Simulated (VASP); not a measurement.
Wanted: the native input for a VASP 6.6.1 run.

```
Task                   : single point
Functional             : PBEsol
Potentials or basis    : VASP PAW PBE potentials, release 64 (Rb_sv, Cl)
Cutoff                 : 500 eV
k mesh                 : 4 × 4 × 4
Occupations            : gaussian, width 0.1 eV
Spin                   : no spin polarisation
Hubbard terms          : Cl p U = 1.0 eV
Dipole correction      : no
Further INCAR settings : ALGO = Normal; EDIFF = 1e-06; NBANDS = 15
```

The structure of RbCl lies in POSCAR:

```
RbCl
1.0
    0.0000000000      3.3087073290      3.3087073290
    3.3087073290      0.0000000000      3.3087073290
    3.3087073290      3.3087073290      0.0000000000
Rb Cl
1 1
Direct
    0.0000000000      0.0000000000      0.0000000000
    0.5000000000      0.5000000000      0.5000000000
```

These files were run (other wordings do the same):

INCAR

```
PREC = Accurate
ENCUT = 500
EDIFF = 1E-6
ISMEAR = 0
SIGMA = 0.1
LREAL = F
LASPH = T
NELM = 200
ALGO = Normal
ISIF = 2
LWAVE = F
LCHARG = T
LDAU = T
LDAUTYPE = 2
LDAUL = -1 1
LDAUU = 0 1
LDAUJ = 0 0
LDAUPRINT = 1
GGA = PS
LELF = T
LVHAR = T
NBANDS = 15
GGA_COMPAT = F
```

KPOINTS

```
regular mesh
0
Gamma
  4 4 4
```

Potentials or basis: VASP PAW PBE potentials, release 64 (Rb_sv, Cl).

The run is started by

```bash
$ cat potpaw_PBE.64/Rb_sv/POTCAR potpaw_PBE.64/Cl/POTCAR > POTCAR
$ mpirun -np 1 vasp_std > vasp.out
```

Results of the run:

```yaml
Pressure: -0.5 GPa
Band_gap_on_the_k_mesh: 4.83 eV
```

Caveat: the PAW data sets were made with another functional, which shifts forces and pressure a little.

Wall time 20 s on 1 thread of Intel Xeon 8259CL, on a shared host, peak memory 0.2 GiB.
